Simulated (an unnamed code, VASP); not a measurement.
# AlP: VASP beside the unnamed code

The input INCAR:

```
PREC = Accurate ; ENCUT = 500
EDIFF = 1E-6 ; ISMEAR = 0
SIGMA = 0.05 ; LREAL = F
LASPH = T ; NELM = 120
ALGO = Normal ; ISIF = 2
LWAVE = F ; LCHARG = F
NBANDS = 11 ; GGA_COMPAT = F
```

KPOINTS

```
Automatic mesh
0
Gamma
  10 10 10
```

Contents of POSCAR:

```
AlP
1.0
    0.0000000000      2.6035946335      2.6035946335
    2.6035946335      0.0000000000      2.6035946335
    2.6035946335      2.6035946335      0.0000000000
Al P
1 1
Direct
    0.0000000000      0.0000000000      0.0000000000
    0.7500000000      0.7500000000      0.7500000000
```

Input for the unnamed code:

```yaml
crystal:
  lattice:
    - [0.0, 2.6035946335, 2.6035946335]
    - [2.6035946335, 0.0, 2.6035946335]
    - [2.6035946335, 2.6035946335, 0.0]
  atoms:
    - { symbol: Al, position: [0.0, 0.0, 0.0] }
    - { symbol: P, position: [0.75, 0.75, 0.75] }
basis:
  ecutwfc: 420
kpoints:
  mp_grid: { grid: [10, 10, 10] }
hamiltonian:
  xc: lda
  pseudopotentials: { kind: paw, paw: { folder: soft_1 } }
scf:
  occupations: { method: gaussian, width: 0.05 }
output:
  forces: true
  stress: true
  eigenvalues: true
```

Alike in both runs: task single point; functional LDA; k mesh 10 × 10 × 10; occupations gaussian, width 0.05 eV; no spin polarisation.

|  | VASP | unnamed code |
| --- | --- | --- |
| version | VASP 6.6.1 | unnamed code |
| potentials or method | VASP PAW LDA potentials, release 64 (Al, P), cutoff 500 eV | scalar-relativistic, plane waves, PAW |
| valence electrons in the cell | 8 | 8 |

```tsv
	VASP	unnamed code	unnamed code less VASP
gap on the k mesh at the Fermi level (eV)	1.13	1.14	+0.007
least direct gap on the mesh (eV)	3.56	3.56	+0.001
pressure (GPa)	15.0	14.9	-0.12
```

LDA's correlation is that of Perdew and Zunger in VASP and of Perdew and Wang (1992) in the unnamed code.

Run times:

|  | VASP | unnamed code |
| --- | --- | --- |
| wall time | not given | 1.6 s |
| run on | 1 core | 1 thread |
| processor | Intel Xeon 6975P-C (Granite Rapids) | Arm Neoverse V2 |
| launch command | `mpirun -np 1 vasp_std > vasp.out` | `dft run input.yaml --threads 1 --pin off --max-ram 2048MiB --backend cpu --events-out ev --progress --plain --runs-dir out` |

Each time is that of a single run on a host shared with other jobs, which can slow it. A time includes anything else that the run computed. The unnamed code was a development build. These times show the scale of the cost.
